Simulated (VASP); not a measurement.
Here is a VASP 6.6.1 calculation.

File INCAR:

```
SYSTEM = ThH
ALGO = Fast
EDIFF = 1E-7
ENCUT = 520
GGA = CA
ISIF = 2
ISMEAR = 0
LASPH = .TRUE.
LCHARG = .TRUE.
LELF = .TRUE.
LREAL = .FALSE.
LVHAR = .TRUE.
LWAVE = .FALSE.
NBANDS = 14
NELM = 60
PREC = Accurate
SIGMA = 0.05
```

The input KPOINTS:

```
k-points
0
G
  12 12 12
  0 0 0
```

Contents of POSCAR:

```
ThH
1.0
    0.0000000000      2.5893013879      2.5893013879
    2.5893013879      0.0000000000      2.5893013879
    2.5893013879      2.5893013879      0.0000000000
Th H
1 1
Direct
    0.5000000000      0.5000000000      0.5000000000
    0.0000000000      0.0000000000      0.0000000000
```

Potentials or basis: VASP PAW LDA potentials, release 64 (Th, H).

The run is started by

```sh
$ cat potpaw_LDA.64/Th/POTCAR potpaw_LDA.64/H/POTCAR > POTCAR
$ mpirun -np 1 vasp_std > vasp.out
```

Q: Predict the pressure.

A: -4.8 GPa.

Q: What does it give for the band gap on the k mesh?

A: Zero (an odd number of electrons rules out a gap without spin polarisation).

Caveat: the cell stands under tension; spin-orbit coupling is left out, which moves the levels of the heavy elements; an odd number of electrons without spin polarisation forces a metal; a magnetic or distorted state may lie lower.

The LDA single point behind this (2 atoms in its input) took 49 s of wall time on one MPI rank of Intel Xeon 6975P-C (Granite Rapids). The host was shared with other jobs, which can slow a run.
